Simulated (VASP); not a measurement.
# MgS (I-4m2) in VASP: a series of runs

MgS is run at these levels: PBEsol; tasks: relaxation of the atoms, single point.

All numbers are computed with VASP 6.6.1; they aren't measurements. Logs are shortened: lines on timing, memory, paths and dates and some standing lists are left out, and cuts for length are marked.

**1. The cell of the first run**

The structure is tetragonal, space group I-4m2 (No. 119). The conventional cell has a = 3.956 Å, b = 3.956 Å, c = 5.685 Å, α = 90.00°, β = 90.00°, γ = 90.00°. Within 3.2 Å of Mg (site symmetry -4m2) lie 4 S at 2.44 Å. Within 3.2 Å of S (site symmetry -4m2) lie 4 Mg at 2.44 Å.

**2. Relaxation of the atoms, PBEsol (strained cell)**

Input file INCAR:

```
ALGO     = Normal         # electronic algorithm
EDIFF    = 1E-7           # SCF threshold, eV
EDIFFG   = -0.002         # ionic threshold
ENCUT    = 520            # plane-wave cutoff, eV
GGA      = PS             # functional
GGA_COMPAT= F            
IBRION   = 2              # ionic algorithm
ISIF     = 2              # what is computed and relaxed
ISMEAR   = 0              # smearing method
LASPH    = T              # aspherical terms in the spheres
LCHARG   = F              # write CHGCAR
LREAL    = F              # projectors in reciprocal space
LWAVE    = F              # write WAVECAR
NELM     = 120            # most SCF steps
NELMIN   = 4            
NSW      = 60             # ionic steps
PREC     = Accurate       # precision mode
SIGMA    = 0.02           # smearing width, eV
```

Input file KPOINTS:

```
k-points
0
Gamma
  6 6 6
```

Input file POSCAR:

```
MgS
1.0
    0.0000000000      2.7974445212      2.8426557458
    2.7974445212      0.0000000000      2.8426557458
    2.7974445212      2.7974445212      0.0000000000
Mg S
1 1
Direct
    0.0000000000      0.0000000000      0.0000000000
    0.2500000000      0.2500000000      0.2500000000
```

Potentials or basis: VASP PAW PBE potentials, release 64 (Mg, S).

Command:

```sh
$ cat potpaw_PBE.64/Mg/POTCAR potpaw_PBE.64/S/POTCAR > POTCAR
$ mpirun -np 1 vasp_std > vasp.out
```

OUTCAR:

```text
EDIFF = 1E-7
   EDIFFG = -0.002
   ENCUT = 520
   GGA = PS
   IBRION = 2
   ISIF = 2
   ISMEAR = 0
   LASPH = T
   LREAL = F
   NELM = 120
   NELMIN = 4
   NSW = 60
   PREC = Accurate

 ion  position               nearest neighbor table
   1  0.000  0.000  0.000-   2 2.44   2 2.44   2 2.44   2 2.44
   2  0.250  0.250  0.250-   1 2.44   1 2.44   1 2.44   1 2.44

  LATTYP: Found a body centered tetragonal cell.
 ALAT       =     3.9561839819
 C/A-ratio  =     1.4370695391

  Lattice vectors:

 A1 = (  -2.7974445212,   0.0000000000,   2.8426557458)
 A2 = (   2.7974445212,   0.0000000000,   2.8426557458)
 A3 = (   0.0000000000,   2.7974445212,  -2.8426557458)

Analysis of symmetry for initial positions (statically):
=====================================================================
 Subroutine PRICEL returns:
 Original cell was already a primitive cell.

 Routine SETGRP: Setting up the symmetry group for a
 body centered tetragonal supercell.

 Subroutine GETGRP returns: Found  8 space group operations
 (whereof  8 operations were pure point group operations)
 out of a pool of 16 trial point group operations.

The static configuration has the point symmetry D_2d.

Analysis of symmetry for dynamics (positions and initial velocities):
=====================================================================
 Subroutine PRICEL returns:
 Original cell was already a primitive cell.

 Routine SETGRP: Setting up the symmetry group for a
 body centered tetragonal supercell.

 Subroutine GETGRP returns: Found  8 space group operations
 (whereof  8 operations were pure point group operations)
 out of a pool of 16 trial point group operations.

The dynamic configuration has the point symmetry D_2d.

 Subroutine INISYM returns: Found  8 space group operations
 (whereof  8 operations are pure point group operations),
 and found     1 'primitive' translations

----------------------------------------------------------------------------------------

                                     Primitive cell

  volume of cell :      44.4915

  direct lattice vectors                    reciprocal lattice vectors
     0.000000000  2.797444521  2.842655746    -0.178734554  0.178734554  0.175891858
     2.797444521  0.000000000  2.842655746     0.178734554 -0.178734554  0.175891858
     2.797444521  2.797444521  0.000000000     0.178734554  0.178734554 -0.175891858

  length of vectors
     3.988281276  3.988281276  3.956183982     0.307944845  0.307944845  0.307944845

  position of ions in fractional coordinates (direct lattice)
     0.000000000  0.000000000  0.000000000
     0.250000000  0.250000000  0.250000000

  ion indices of the primitive-cell ions
[... 79 lines left out ...]
   IBRION =      2    ionic relax: 0-MD 1-quasi-New 2-CG
   NFREE  =      1    steps in history (QN), initial steepest desc. (CG)
   ISIF   =      2    stress and relaxation
   ISYM   =      2    0-nonsym 1-usesym 2-fastsym
   POTIM  = 0.5000    time-step for ionic-motion
   TEBEG  =    0.0;   TEEND  =   0.0 temperature during run
   PSTRESS=    0.0 pullay stress
   NELECT =       8.0000    total number of electrons
   NUPDOWN=      -1.0000    fix difference up-down
   EMIN   =  10.00;   EMAX   =-10.00  energy-range for DOS
   EFERMI =   0.00;   METHOD = LEGACY
   ISMEAR =     0;   SIGMA  =   0.02  broadening in eV -4-tet -1-fermi 0-gaus
   EFERMI_NEDOS =   21; number of points for ismear=-14 and -15
   IALGO  =     38    algorithm
   IMIX   =      4    mixing-type and parameters
     AMIX     =   0.40;   BMIX     =  1.00
     AMIX_MAG =   1.60;   BMIX_MAG =  1.00
  volume/ion in A,a.u.               =      22.25       150.12
  Fermi-wavevector in a.u.,A,eV,Ry     =   0.924015  1.746135 11.616708  0.853804
  Thomas-Fermi vector in A             =   2.049715
   LORBIT       =      0    0 simple, 1 ext, 2 COOP (PROOUT), +10 PAW based schemes
   GGA     = PS    functional components
   LHFCALC =     F    Hartree Fock is set to
   AEXX    =    0.0000 exact exchange contribution
   IVDW    =     0    specifies the selected vdW correction
   LEPSILON=     F    determine dielectric tensor
   LRPA    =     F    only Hartree local field effects (RPA)
 conjugate gradient relaxation of ions
 non-spin polarized calculation
 Gauss-broadening in eV      SIGMA  =   0.02
  energy-cutoff  :      520.00
  volume of cell :       44.49
 maximum number of plane-waves:      1243
 NGX is ok and might be reduce to    30

 number of electron       8.0000001 magnetization

 Free energy of the ion-electron system (eV)
  ---------------------------------------------------
  ext. energy  EPLUGINS =         0.00000000
  ---------------------------------------------------
  free energy    TOTEN  =        -8.91507083 eV

  energy without entropy =       -8.91507083  energy(sigma->0) =       -8.91507083

 E-fermi :   1.2289     XC(G=0):  -8.6528

 val. band max:        1.1408019632   @ k =   0.0000   0.0000   0.0000
 cond. band min:       4.5171383612   @ k =   0.0000   0.0000   0.0000
 fundamental gap:      3.3763363980
 Fermi energy:         1.2289356009

 k-point     1 :       0.0000    0.0000    0.0000
  band No.  band energies     occupation
      1     -10.2095      2.00000
      2       1.0973      2.00000
      3       1.1408      2.00000
      4       1.1408      2.00000
      5       4.5171      0.00000
      6       9.0384      0.00000
      7       9.0550      0.00000
      8       9.0550      0.00000
[... 243 lines left out ...]
 k-point    24 :       0.5000    0.0000    0.3333
  band No.  band energies     occupation
      1      -9.3089      2.00000
      2      -1.5577      2.00000
      3      -0.3187      2.00000
      4       0.1894      2.00000
      5       5.5424      0.00000
      6       7.4318      0.00000
      7      10.6480      0.00000
      8      11.5109      0.00000

 [... further k-points ...]
[... 5 lines left out ...]
  --------------------------------------------------------------------------------------
  -------------------------------------------------------------------------------------
  Total        0.2418046      0.2418046      0.1542527      0.0000000     -0.0000000      0.0000000
  in kB        8.7075906      8.7075906      5.5547703      0.0000000     -0.0000000      0.0000000
  external PRESSURE =       7.6566505 kB  Pullay stress =       0.0000000 kB

 VOLUME and BASIS-vectors are now :
 -----------------------------------------------------------------------------
  energy-cutoff  :      520.00
  volume of cell :       44.49
      direct lattice vectors                 reciprocal lattice vectors
     0.000000000  2.797444521  2.842655746    -0.178734554  0.178734554  0.175891858
     2.797444521  0.000000000  2.842655746     0.178734554 -0.178734554  0.175891858
     2.797444521  2.797444521  0.000000000     0.178734554  0.178734554 -0.175891858

 POSITION                                       TOTAL-FORCE (eV/Angst)
 -----------------------------------------------------------------------------------
      0.00000      0.00000      0.00000        -0.000000     -0.000000      0.000000
      1.39872      1.39872      1.42133         0.000000      0.000000     -0.000000
 -----------------------------------------------------------------------------------
    total drift:                                0.000000      0.000000      0.000000

  FREE ENERGIE OF THE ION-ELECTRON SYSTEM (eV)
  ---------------------------------------------------
  free  energy   TOTEN  =        -8.9150708328 eV

  energy  without entropy=       -8.9150708328  energy(sigma->0) =       -8.91507083

 reached required accuracy - stopping structural energy minimisation
```

It took 21 s on 1 thread of Intel Xeon 8481C, shared host; peak memory 0.16 GiB.

Results:

- Free energy: -8.9151 eV
- Pressure after relaxing: 0.8 GPa
- Band gap on the k mesh: 3.38 eV

Final structure:
```cif
data_structure
_symmetry_space_group_name_H-M 'P 1'
_symmetry_Int_Tables_number 1
_cell_length_a 3.9883
_cell_length_b 3.9883
_cell_length_c 3.9562
_cell_angle_alpha 60.266
_cell_angle_beta 60.266
_cell_angle_gamma 59.468
_cell_volume 44.49
loop_
_atom_site_label
_atom_site_type_symbol
_atom_site_fract_x
_atom_site_fract_y
_atom_site_fract_z
_atom_site_occupancy
Mg1 Mg 0.00000 0.00000 0.00000 1
S1 S 0.25000 0.25000 0.25000 1
```

Caveat: the cell differs from its parent crystal (strained cell); the PAW data sets were made with another functional, which shifts forces and pressure a little.

(Part 1 of 2 ends here.)
